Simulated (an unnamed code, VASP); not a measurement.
One calculation of SrH12Br2O6, two programs

```
Sr H Br O
1.0
     8.20400    0.00000    0.00000
    -4.10200    7.10487    0.00000
     0.00000    0.00000    4.15900
Sr H Br O
1 12 2 6
Direct
  0.00000 0.00000 0.00000
  0.09586 0.43318 0.90563
  0.56682 0.66268 0.90563
  0.33732 0.90414 0.90563
  0.43318 0.09586 0.09437
  0.66268 0.56682 0.09437
  0.90414 0.33732 0.09437
  0.34467 0.23560 0.51358
  0.76440 0.10907 0.51358
  0.89093 0.65533 0.51358
  0.23560 0.34467 0.48642
  0.10907 0.76440 0.48642
  0.65533 0.89093 0.48642
  0.33333 0.66667 0.58471
  0.66667 0.33333 0.41529
  0.78389 0.00000 0.50000
  0.00000 0.78389 0.50000
  0.21611 0.21611 0.50000
  0.31325 0.00000 0.00000
  0.00000 0.31325 0.00000
  0.68675 0.68675 0.00000
```

Alike in both runs: task electric field gradients; functional LDA; k mesh 3 × 3 × 5; occupations fermi-dirac, width 0.02 eV; no spin polarisation.

|  | VASP | unnamed code |
| --- | --- | --- |
| version | VASP 6.6.1 | unnamed code |
| potentials or method | VASP PAW LDA potentials, release 64 (Sr_sv, H_h, Br, O_h) | plane-wave PAW, scalar-relativistic |
| plane-wave cutoff (eV) | 1000 | 420 |
| valence electrons in the cell | 72 | 72 |

|  | VASP | unnamed code | unnamed code less VASP |
| --- | --- | --- | --- |
| gap on the k mesh at the Fermi level (eV) | 3.93 | 3.92 | -0.009 |
| rms of the force components (eV/Å) | 0.203 | 0.171 | -0.0321 |
| size of Vzz on the site where it differs most (V/Å²) | 137.1 | 139.9 | +2.76 |

LDA's correlation is that of Perdew and Zunger in VASP and of Perdew and Wang (1992) in the unnamed code. Atom by atom the forces differ by 0.033 eV/Å (rms over components).

Time and hardware:

- unnamed code: 22 s of wall time on 2 threads of an Intel Xeon at 2.5 GHz (Skylake/Cascade Lake), started by `dft run input.yaml --threads 2 --pin off --max-ram 5120MiB --backend cpu --events-out ev --progress --plain --runs-dir out`.

Each run was timed once on a shared host, so it is rough. A run may also have computed things that aren't shown. The unnamed code was a development build. These times show the scale of the cost.
